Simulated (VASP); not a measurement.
Zn, 7 atoms in the cell. The typed cell holds 7 atoms: a = 5.435 Å, b = 5.435 Å, c = 5.435 Å, α = 109.47°, β = 109.47°, γ = 109.47°. 

```yaml
Program: VASP 6.6.1
Task: single point
Functional: PBEsol
Potentials_or_basis: VASP PAW PBE potentials, release 64 (Zn)
Cutoff: 400 eV
k_mesh: 2 × 2 × 2
Occupations: gaussian, width 0.1 eV
Spin: no spin polarisation
Dipole_correction: no
Further_INCAR_settings: ALGO = Normal; EDIFF = 1e-06; NBANDS = 51
```

Potentials or basis: VASP PAW PBE potentials, release 64 (Zn).

Launch:

```bash
$ cat potpaw_PBE.64/Zn/POTCAR > POTCAR
$ mpirun -np 1 vasp_std > vasp.out
```

Hardware: 1 thread of Intel Xeon 8481C, on a shared host.

How long does it take, and how much memory?

Wall time 38 s on 1 thread of Intel Xeon 8481C (shared host), peak memory 0.2 GiB. Counts: scf iterations 15, k points 8.
